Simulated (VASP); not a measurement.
# BaTiO3 (Amm2) in VASP: a series of runs

BaTiO3 is run at these levels: PBE; tasks: single point.

Program: VASP 6.6.1. These are calculated values, not measurements. Logs are shortened: lines on timing, memory, paths and dates and some standing lists are left out, and cuts for length are marked.

**1. The cell of the first run**

It takes space group Amm2 (No. 38, orthorhombic). The conventional cell has a = 3.984 Å, b = 5.674 Å, c = 5.692 Å, α = 90.00°, β = 90.00°, γ = 90.00°. Ba (site symmetry mm2) has 12 O at 2.80 to 2.89 Å and 8 Ti at 3.44 to 3.51 Å within 3.7 Å. Ti (site symmetry mm2) has 6 O at 1.95 to 2.07 Å within 2.6 Å. O (site symmetry mm2) has 2 Ti at 1.99 Å within 2.6 Å. Within 2.6 Å of O (site symmetry m) lie 2 Ti at 1.95 to 2.07 Å.

**2. Single point, PBE**

File INCAR:

```
PREC = Accurate
ENCUT = 520
EDIFF = 1E-6
ISMEAR = 0
SIGMA = 0.02
LREAL = F
LASPH = T
NELM = 80
ALGO = Normal
ISIF = 2
LWAVE = F
LCHARG = F
GGA = PE
NBANDS = 28
```

File KPOINTS:

```
regular mesh
0
Gamma
  4 4 4
```

File POSCAR:

```
BaTiO3
1.0
    3.9841000000      0.0000000000      0.0000000000
    0.0000000000      2.8370500000      2.8458000000
    0.0000000000     -2.8370500000      2.8458000000
Ba Ti O
1 1 3
Direct
    0.0000000000      0.0000000000      0.0000000000
    0.5000000000      0.5079000000      0.5079000000
    0.0000000000      0.4921000000      0.4921000000
    0.5000000000      0.5025100000      0.9937100000
    0.5000000000      0.9937100000      0.5025100000
```

Potentials or basis: VASP PAW PBE potentials, release 64 (Ba_sv, Ti_sv, O).

Run with:

```
$ cat potpaw_PBE.64/Ba_sv/POTCAR potpaw_PBE.64/Ti_sv/POTCAR potpaw_PBE.64/O/POTCAR > POTCAR
$ mpirun -np 1 vasp_std > vasp.out
```

OUTCAR:

```text
PREC = Accurate
   ENCUT = 520
   EDIFF = 1E-6
   ISMEAR = 0
   LREAL = F
   LASPH = T
   NELM = 80
   ISIF = 2
   GGA = PE

 ion  position               nearest neighbor table
   1  0.000  0.000  0.000-   3 2.80   4 2.82   5 2.82   4 2.82   5 2.82   4 2.84   5 2.84   5 2.84
                             4 2.84   3 2.84   3 2.84   3 2.89   2 3.44   2 3.44   2 3.47   2 3.47
   2  0.500  0.508  0.508-   4 1.95   5 1.95   3 1.99   3 1.99   5 2.07   4 2.07   1 3.44   1 3.44
                             1 3.47   1 3.47   1 3.47   1 3.47   1 3.51   1 3.51
   3  0.000  0.492  0.492-   2 1.99   2 1.99   1 2.80   1 2.84   1 2.84   1 2.89
   4  0.500  0.503  0.994-   2 1.95   2 2.07   1 2.82   1 2.82   1 2.84   1 2.84
   5  0.500  0.994  0.503-   2 1.95   2 2.07   1 2.82   1 2.82   1 2.84   1 2.84

  LATTYP: Found a base centered orthorhombic cell.
 ALAT       =     5.6741000000
 B/A-ratio  =     1.0030841896
 C/A-ratio  =     0.7021554079

  Lattice vectors:

 A1 = (   0.0000000000,   2.8370500000,  -2.8458000000)
 A2 = (   0.0000000000,   2.8370500000,   2.8458000000)
 A3 = (   3.9841000000,   0.0000000000,   0.0000000000)

Analysis of symmetry for initial positions (statically):
=====================================================================
 Subroutine PRICEL returns:
 Original cell was already a primitive cell.

 Routine SETGRP: Setting up the symmetry group for a
 base centered orthorhombic supercell.

 Subroutine GETGRP returns: Found  4 space group operations
 (whereof  4 operations were pure point group operations)
 out of a pool of  8 trial point group operations.

The static configuration has the point symmetry C_2v.

Analysis of symmetry for dynamics (positions and initial velocities):
=====================================================================
 Subroutine PRICEL returns:
 Original cell was already a primitive cell.

 Routine SETGRP: Setting up the symmetry group for a
 base centered orthorhombic supercell.

 Subroutine GETGRP returns: Found  4 space group operations
 (whereof  4 operations were pure point group operations)
 out of a pool of  8 trial point group operations.

The dynamic configuration has the point symmetry C_2v.

 Subroutine INISYM returns: Found  4 space group operations
 (whereof  4 operations are pure point group operations),
 and found     1 'primitive' translations

----------------------------------------------------------------------------------------

                                     Primitive cell

  volume of cell :      64.3327

  direct lattice vectors                    reciprocal lattice vectors
     3.984100000  0.000000000  0.000000000     0.250997716  0.000000000  0.000000000
     0.000000000  2.837050000  2.845800000     0.000000000  0.176239404  0.175697519
     0.000000000 -2.837050000  2.845800000     0.000000000 -0.176239404  0.175697519

  length of vectors
     3.984100000  4.018386535  4.018386535     0.250997716  0.248857280  0.248857280

  position of ions in fractional coordinates (direct lattice)
     0.000000000  0.000000000  0.000000000
     0.500000000  0.507900000  0.507900000
     0.000000000  0.492100000  0.492100000
     0.500000000  0.502510000  0.993710000
     0.500000000  0.993710000  0.502510000

  ion indices of the primitive-cell ions
   primitive index   ion index
                 1           1
                 2           2
                 3           3
                 4           4
                 5           5

----------------------------------------------------------------------------------------

 KPOINTS: regular mesh

Automatic generation of k-mesh.
 Grid dimensions read from file:
 generate k-points for:    4    4    4

 Generating k-lattice:

  Cartesian coordinates                     Fractional coordinates (reciprocal lattice)
     0.062749429  0.000000000  0.000000000     0.250000000  0.000000000  0.000000000
     0.000000000  0.044059851  0.043924380     0.000000000  0.250000000  0.000000000
     0.000000000 -0.044059851  0.043924380     0.000000000  0.000000000  0.250000000

  Length of vectors
     0.062749429  0.062214320  0.062214320

  Shift w.r.t. Gamma in fractional coordinates (k-lattice)
     0.000000000  0.000000000  0.000000000

 Subroutine IBZKPT returns following result:
 ===========================================

 Found     21 irreducible k-points:

 Following reciprocal coordinates:
            Coordinates               Weight
  0.000000  0.000000  0.000000      1.000000
  0.250000  0.000000  0.000000      2.000000
  0.500000  0.000000  0.000000      1.000000
  0.000000  0.250000  0.000000      4.000000
  0.250000  0.250000  0.000000      8.000000
  0.500000  0.250000  0.000000      4.000000
[... 13 lines left out ...]
  0.250000  0.500000  0.500000      2.000000
  0.500000  0.500000  0.500000      1.000000
   k-points           NKPTS =     21   k-points in BZ     NKDIM =     21   number of bands    NBANDS=     28
   number of dos      NEDOS =    301   number of ions     NIONS =      5
   total plane-waves  NPLWV =  27000
   dimension x,y,z NGX =    30 NGY =   30 NGZ =   30
   dimension x,y,z NGXF=    60 NGYF=   60 NGZF=   60
   ions per type =               1   1   3
   NGX,Y,Z   is equivalent  to a cutoff of  12.52, 12.41, 12.41 a.u.
   NGXF,Y,Z  is equivalent  to a cutoff of  25.04, 24.82, 24.82 a.u.
 SYSTEM =  unknown system
   PREC   = accura    normal or accurate (medium, high low for compatibility)
   ISTART =      0    job   : 0-new  1-cont  2-samecut
   ICHARG =      2    charge: 1-file 2-atom 10-const
   ISPIN  =      1    spin polarized calculation?
   LNONCOLLINEAR =      F non collinear calculations
   LSORBIT =      F    spin-orbit coupling
   LASPH  =      T    aspherical Exc in radial PAW
   ENCUT  =  520.0 eV  38.22 Ry    6.18 a.u.   7.41  7.47  7.47*2*pi/ulx,y,z
   NELM   =     80;   NELMIN=  2; NELMDL= -5     # of ELM steps
   EDIFF  = 0.1E-05   stopping-criterion for ELM
   LREAL  =      F    real-space projection
[... 7 lines left out ...]
   TEBEG  =    0.0;   TEEND  =   0.0 temperature during run
   PSTRESS=    0.0 pullay stress
   NELECT =      40.0000    total number of electrons
   NUPDOWN=      -1.0000    fix difference up-down
   EMIN   =  10.00;   EMAX   =-10.00  energy-range for DOS
   EFERMI =   0.00;   METHOD = LEGACY
   ISMEAR =     0;   SIGMA  =   0.02  broadening in eV -4-tet -1-fermi 0-gaus
   EFERMI_NEDOS =   21; number of points for ismear=-14 and -15
   IALGO  =     38    algorithm
   IMIX   =      4    mixing-type and parameters
     AMIX     =   0.40;   BMIX     =  1.00
     AMIX_MAG =   1.60;   BMIX_MAG =  1.00
  volume/ion in A,a.u.               =      12.87        86.83
  Fermi-wavevector in a.u.,A,eV,Ry     =   1.397283  2.640482 26.564002  1.952399
  Thomas-Fermi vector in A             =   2.520554
   LORBIT       =      0    0 simple, 1 ext, 2 COOP (PROOUT), +10 PAW based schemes
   GGA     = PE    functional components
   LHFCALC =     F    Hartree Fock is set to
   AEXX    =    0.0000 exact exchange contribution
   IVDW    =     0    specifies the selected vdW correction
   LEPSILON=     F    determine dielectric tensor
   LRPA    =     F    only Hartree local field effects (RPA)
 non-spin polarized calculation
 Gauss-broadening in eV      SIGMA  =   0.02
  energy-cutoff  :      520.00
  volume of cell :       64.33
 maximum number of plane-waves:      1753
 NGX is ok and might be reduce to    30

 number of electron      39.9999994 magnetization

 Free energy of the ion-electron system (eV)
  ---------------------------------------------------
  ext. energy  EPLUGINS =         0.00000000
  ---------------------------------------------------
  free energy    TOTEN  =       -39.96077467 eV

  energy without entropy =      -39.96077467  energy(sigma->0) =      -39.96077467

 E-fermi :   3.9052     XC(G=0): -11.2405

 val. band max:        3.8129758406   @ k =   0.5000   0.5000   0.5000
 cond. band min:       5.5913198610   @ k =   0.0000   0.0000   0.0000
 fundamental gap:      1.7783440204
 Fermi energy:         3.9051988603

 k-point     1 :       0.0000    0.0000    0.0000
  band No.  band energies     occupation
      1     -52.8187      2.00000
      2     -29.0356      2.00000
      3     -29.0330      2.00000
      4     -29.0290      2.00000
      5     -21.0172      2.00000
      6     -13.0749      2.00000
[... 20 lines left out ...]
     27       8.8999      0.00000
     28      11.1466      0.00000

 k-point     2 :       0.2500    0.0000    0.0000
  band No.  band energies     occupation
      1     -52.8181      2.00000
      2     -29.0565      2.00000
      3     -29.0346      2.00000
      4     -29.0319      2.00000
      5     -20.9570      2.00000
      6     -13.1314      2.00000
[... 20 lines left out ...]
     27       9.9550      0.00000
     28      12.1424      0.00000

 k-point     3 :       0.5000    0.0000    0.0000
  band No.  band energies     occupation
      1     -52.8176      2.00000
      2     -29.0838      2.00000
      3     -29.0335      2.00000
      4     -29.0309      2.00000
      5     -20.8951      2.00000
      6     -13.2822      2.00000
[... 20 lines left out ...]
     27      11.4190      0.00000
     28      11.9788      0.00000

 k-point     4 :       0.0000    0.2500    0.0000
  band No.  band energies     occupation
      1     -52.8182      2.00000
      2     -29.0593      2.00000
      3     -29.0333      2.00000
      4     -29.0280      2.00000
      5     -20.9604      2.00000
      6     -13.1516      2.00000
[... 20 lines left out ...]
     27       9.9833      0.00000
     28      12.1748      0.00000

 k-point     5 :       0.2500    0.2500    0.0000
  band No.  band energies     occupation
      1     -52.8177      2.00000
      2     -29.0580      2.00000
      3     -29.0552      2.00000
      4     -29.0323      2.00000
      5     -20.9103      2.00000
      6     -13.0329      2.00000
[... 20 lines left out ...]
     27      11.0420      0.00000
     28      12.3728      0.00000

 k-point     6 :       0.5000    0.2500    0.0000
  band No.  band energies     occupation
      1     -52.8171      2.00000
      2     -29.0822      2.00000
      3     -29.0565      2.00000
      4     -29.0312      2.00000
      5     -20.8590      2.00000
      6     -13.0263      2.00000
[... 370 lines left out ...]
      5     -20.8250      2.00000
      6     -12.7689      2.00000
[... 20 lines left out ...]
     27      12.0642      0.00000
     28      12.1568      0.00000

 k-point    19 :       0.0000    0.5000    0.5000
  band No.  band energies     occupation
      1     -52.8168      2.00000
      2     -29.0819      2.00000
      3     -29.0796      2.00000
      4     -29.0253      2.00000
      5     -20.8279      2.00000
      6     -12.7447      2.00000
[... 20 lines left out ...]
     27      11.9302      0.00000
     28      13.6871      0.00000

 k-point    20 :       0.2500    0.5000    0.5000
  band No.  band energies     occupation
      1     -52.8162      2.00000
      2     -29.0807      2.00000
      3     -29.0783      2.00000
      4     -29.0519      2.00000
      5     -20.7935      2.00000
      6     -12.4714      2.00000
[... 20 lines left out ...]
     27      11.8797      0.00000
     28      11.8939      0.00000

 k-point    21 :       0.5000    0.5000    0.5000
  band No.  band energies     occupation
      1     -52.8157      2.00000
      2     -29.0794      2.00000
      3     -29.0783      2.00000
      4     -29.0770      2.00000
      5     -20.7585      2.00000
      6     -12.1733      2.00000
[... 20 lines left out ...]
     27      11.4457      0.00000
     28      11.5393      0.00000

------------------------ aborting loop because EDIFF is reached ----------------------------------------

  FORCE on cell =-STRESS in cart. coord.  units (eV):
  Direction    XX          YY          ZZ          XY          YZ          ZX
  --------------------------------------------------------------------------------------
  -------------------------------------------------------------------------------------
  Total        1.7705306      1.5072254      1.2147858      0.0000000      0.0000000      0.0000000
  in kB       44.0942979     37.5367962     30.2537128      0.0000000      0.0000000      0.0000000
  external PRESSURE =      37.2949356 kB  Pullay stress =       0.0000000 kB

 VOLUME and BASIS-vectors are now :
 -----------------------------------------------------------------------------
  energy-cutoff  :      520.00
  volume of cell :       64.33
      direct lattice vectors                 reciprocal lattice vectors
     3.984100000  0.000000000  0.000000000     0.250997716  0.000000000  0.000000000
     0.000000000  2.837050000  2.845800000     0.000000000  0.176239404  0.175697519
     0.000000000 -2.837050000  2.845800000     0.000000000 -0.176239404  0.175697519

 POSITION                                       TOTAL-FORCE (eV/Angst)
 -----------------------------------------------------------------------------------
      0.00000      0.00000      0.00000         0.000000      0.000000      0.089752
      1.99205      0.00000      2.89076         0.000000      0.000000      0.257083
      0.00000      0.00000      2.80084         0.000000      0.000000      0.064948
      1.99205     -1.39356      4.25794         0.000000      0.005876     -0.205891
      1.99205      1.39356      4.25794         0.000000     -0.005876     -0.205891
 -----------------------------------------------------------------------------------
    total drift:                                0.000000     -0.000000     -0.000100

  FREE ENERGIE OF THE ION-ELECTRON SYSTEM (eV)
  ---------------------------------------------------
  free  energy   TOTEN  =       -39.9607746742 eV

  energy  without entropy=      -39.9607746742  energy(sigma->0) =      -39.96077467
```

It took 18 s on 1 thread of Intel Xeon 6975P-C (Granite Rapids), shared host; peak memory 0.18 GiB.

What came out:

| Quantity | Value |
| --- | --- |
| Free energy | -39.9608 eV |
| Pressure | 3.7 GPa |
| Largest force | 0.257 eV/Å |
| Band gap on the k mesh | 1.78 eV (least direct gap 1.96 eV) |

Forces in eV/Å, atoms in the order of the input:
```
Ba   0.000  0.000  0.090
Ti   0.000  0.000  0.257
O    0.000  0.000  0.065
O    0.000  0.006 -0.206
O    0.000 -0.006 -0.206
```

Stress tensor (GPa, compression positive):
```
4.41 0.00 0.00
0.00 3.75 0.00
0.00 0.00 3.03
```

Caveat: the cell stands under pressure; spin-orbit coupling is left out, which moves the levels of the heavy elements. As with any semilocal functional, this PBE gap is likely too small.

**3. Single point, PBE**

INCAR is that of step 2.

File KPOINTS:

```
Automatic mesh
0
Gamma
  6 6 6
```

POSCAR is that of step 2.

Potentials or basis: VASP PAW PBE potentials, release 64 (Ba_sv, Ti_sv, O).

Run with:

```
$ cat potpaw_PBE.64/Ba_sv/POTCAR potpaw_PBE.64/Ti_sv/POTCAR potpaw_PBE.64/O/POTCAR > POTCAR
$ mpirun -np 1 vasp_std > vasp.out
```

Run time: 46 s. Hardware: 1 thread of Intel Xeon 6975P-C (Granite Rapids), shared host; peak memory 0.23 GiB.

The run converged. Its results:

| Quantity | Value |
| --- | --- |
| Free energy | -39.9741 eV |
| Pressure | 3.7 GPa |
| Largest force | 0.183 eV/Å |
| Band gap on the k mesh | 1.79 eV (least direct gap 1.97 eV) |

Forces in eV/Å, atoms in the order of the input:
```
Ba   0.000  0.000  0.087
Ti   0.000  0.000  0.183
O    0.000  0.000  0.096
O    0.000 -0.002 -0.183
O    0.000  0.002 -0.183
```

Stress tensor (GPa, compression positive):
```
4.39 0.00 0.00
0.00 3.70 0.00
0.00 0.00 2.98
```

Levels at points of the mesh, in eV from the valence-band top:
```tsv
k point	band 17	band 18	band 19	band 20	band 21	band 22	band 23	band 24
(0.00, 0.00, 0.00)	-1.09	-0.24	-0.21	-0.18	1.79	1.82	1.89	3.93
(0.50, 0.00, 0.00)	-1.84	-1.80	-0.78	-0.74	1.97	3.52	3.55	3.92
(0.00, 0.50, 0.00)	-1.82	-1.72	-0.77	-0.73	1.99	3.48	3.50	3.97
(0.50, 0.50, 0.00)	-1.72	-0.87	-0.87	-0.09	3.50	3.55	3.93	4.73
(0.00, 0.50, 0.50)	-1.70	-0.92	-0.90	-0.12	3.49	3.52	3.89	4.83
(0.50, 0.50, 0.50)	-2.37	-0.03	0.00	0.00	4.15	4.16	4.18	6.68
```

Caveat: the cell stands under pressure; spin-orbit coupling is left out, which moves the levels of the heavy elements.

**4. Single point, PBE**

File INCAR:

```
SYSTEM = BaTiO3
  ALGO = Normal
  EDIFF = 1E-7
  ENCUT = 520
  GGA = PE
  ISIF = 2
  ISMEAR = 0
  LASPH = .TRUE.
  LCHARG = .TRUE.
  LELF = .TRUE.
  LREAL = .FALSE.
  LVHAR = .TRUE.
  LWAVE = .FALSE.
  NBANDS = 28
  NELM = 100
  PREC = Accurate
  SIGMA = 0.02
```

File KPOINTS:

```
k-points
0
G
  8 8 8
  0 0 0
```

POSCAR is that of step 3.

Run with:

```
$ cat potpaw_PBE.64/Ba_sv/POTCAR potpaw_PBE.64/Ti_sv/POTCAR potpaw_PBE.64/O/POTCAR > POTCAR
$ mpirun -np 1 vasp_std > vasp.out
```

Run time: 1.7 min. Hardware: 1 thread of Intel Xeon 6975P-C (Granite Rapids), shared host; peak memory 0.3 GiB.

It converged, with:

- Free energy: -39.9745 eV
- Pressure: 3.7 GPa
- Largest force: 0.181 eV/Å
- Band gap on the k mesh: 1.79 eV (least direct gap 1.97 eV)

Forces in eV/Å, atoms in the order of the input:
```
Ba   0.000  0.000  0.087
Ti   0.000  0.000  0.178
O    0.000  0.000  0.098
O    0.000 -0.003 -0.181
O    0.000  0.003 -0.181
```

Stress tensor (GPa, compression positive):
```
4.40 0.00 0.00
0.00 3.70 0.00
0.00 0.00 2.99
```

Levels at points of the mesh, in eV from the valence-band top:
| k point | band 18 | band 19 | band 20 | band 21 | band 22 | band 23 |
| --- | --- | --- | --- | --- | --- | --- |
| (0.00, 0.00, 0.00) | -0.24 | -0.21 | -0.18 | 1.79 | 1.82 | 1.89 |
| (0.50, 0.00, 0.00) | -1.80 | -0.78 | -0.74 | 1.97 | 3.52 | 3.55 |
| (0.00, 0.50, 0.00) | -1.73 | -0.77 | -0.73 | 1.99 | 3.48 | 3.50 |
| (0.50, 0.50, 0.00) | -0.87 | -0.87 | -0.09 | 3.50 | 3.55 | 3.93 |
| (0.00, 0.50, 0.50) | -0.92 | -0.90 | -0.12 | 3.49 | 3.52 | 3.90 |
| (0.50, 0.50, 0.50) | -0.03 | 0.00 | 0.00 | 4.15 | 4.16 | 4.18 |

Caveat: the cell stands under pressure; spin-orbit coupling is left out, which moves the levels of the heavy elements. A k mesh can miss the band edges.

**5. Single point, PBE**

File INCAR:

```
  PREC = Accurate
  ENCUT = 520
  EDIFF = 1E-6
  ISMEAR = 0
  SIGMA = 0.02
  LREAL = F
  LASPH = T
  NELM = 100
  ALGO = Normal
  ISIF = 2
  LWAVE = F
  LCHARG = F
  GGA = PE
  NBANDS = 28
```

File KPOINTS:

```
regular mesh
0
Gamma
  8 8 8
```

POSCAR is that of step 4.

Run with:

```
$ cat potpaw_PBE.64/Ba_sv/POTCAR potpaw_PBE.64/Ti_sv/POTCAR potpaw_PBE.64/O/POTCAR > POTCAR
$ mpirun -np 1 vasp_std > vasp.out
```

It took 94 s on 1 thread of Intel Xeon 6975P-C (Granite Rapids), shared host; peak memory 0.3 GiB.

Results (log left out):

```yaml
Free_energy: -39.9745 eV
Pressure: 3.7 GPa
Largest_force: 0.181 eV/Å
Band_gap_on_the_k_mesh: 1.79 eV (least direct gap 1.97 eV)
```

Forces in eV/Å, atoms in the order of the input:
```
Ba   0.000  0.000  0.087
Ti   0.000  0.000  0.178
O    0.000  0.000  0.098
O    0.000 -0.003 -0.181
O    0.000  0.003 -0.181
```

Stress tensor (GPa, compression positive):
```
4.40 0.00 0.00
0.00 3.70 0.00
0.00 0.00 2.98
```

Levels at points of the mesh, in eV from the valence-band top:
```
           k point  band 18  band 19  band 20  band 21  band 22  band 23
(0.00, 0.00, 0.00)    -0.24    -0.21    -0.18     1.79     1.82     1.89
(0.50, 0.00, 0.00)    -1.80    -0.78    -0.74     1.97     3.52     3.55
(0.00, 0.50, 0.00)    -1.73    -0.77    -0.73     1.99     3.48     3.50
(0.50, 0.50, 0.00)    -0.87    -0.87    -0.09     3.50     3.55     3.93
(0.00, 0.50, 0.50)    -0.92    -0.90    -0.12     3.49     3.52     3.90
(0.50, 0.50, 0.50)    -0.03     0.00     0.00     4.15     4.16     4.18
```

Caveat: the cell stands under pressure; spin-orbit coupling is left out, which moves the levels of the heavy elements. A k mesh can miss the band edges.

(Continued in part 2 of 2.)
